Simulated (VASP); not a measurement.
Crystal: Ge.

```xyz
4
Lattice="-1.9953 1.9953 6.9120 1.9953 -1.9953 6.9120 1.9953 1.9953 -6.9120" Properties=species:S:1:pos:R:3 pbc="T T T"
Ge    0.0000    0.0000    1.1520
Ge    0.0000    1.9953    4.6080
Ge    0.0000    0.0000   12.6720
Ge    0.0000    1.9953    2.3040
```

The cell was generated, and may not be a known phase.

| Property | Result |
| --- | --- |
| Program | VASP 6.6.1 |
| Task | relaxation of cell and atoms |
| Functional | PBE |
| Potentials or basis | VASP PAW PBE potentials, release 64 (Ge_d) |
| Cutoff | 600 eV |
| k mesh | 6 × 6 × 6 |
| Occupations | gaussian, width 0.1 eV |
| Spin | no spin polarisation |

At the start: pressure 5.8 GPa; volume 27.52 Å³/atom.

Question: How do energy, volume and symmetry change on relaxing?

Answer: Over 7 steps the energy falls by 72.8 meV/atom and the volume is 30.58 Å³/atom (+11.1 %); space group I4_1/amd (No. 141, to 0.1 Å) before and after.

The path:
```
step  energy change (eV)  largest force (eV/Å)  pressure (GPa)  volume (Å³)
   1              0.0000                0.4512            5.79       110.08
   2             -0.2224                0.6691           -0.87       126.50
   3             -0.2654                0.4651            0.70       120.83
   4             -0.2877                0.0042           -0.19       123.82
   5             -0.2879                0.0375           -0.12       123.54
   6             -0.2892                0.0295           -0.12       123.24
   7             -0.2914                0.0071           -0.01       122.33
```

Final structure:
```yaml
crystal:
  lattice:
    - [-2.02698, 2.02698, 7.44333]
    - [2.02698, -2.02698, 7.44333]
    - [2.02698, 2.02698, -7.44333]
  atoms:
    - { symbol: Ge, position: [0.08261, 0.08261, 0.00000] }
    - { symbol: Ge, position: [0.83261, 0.33261, 0.50000] }
    - { symbol: Ge, position: [0.91739, 0.91739, 0.00000] }
    - { symbol: Ge, position: [0.66739, 0.16739, 0.50000] }
```

Cost: the PBE cell relaxation behind this (4 atoms in its input) needed 16 min of wall time on one MPI rank of Intel Xeon 6975P-C (Granite Rapids). Command: `mpirun -np 1 vasp_std > vasp.out`. The host was shared with other jobs.
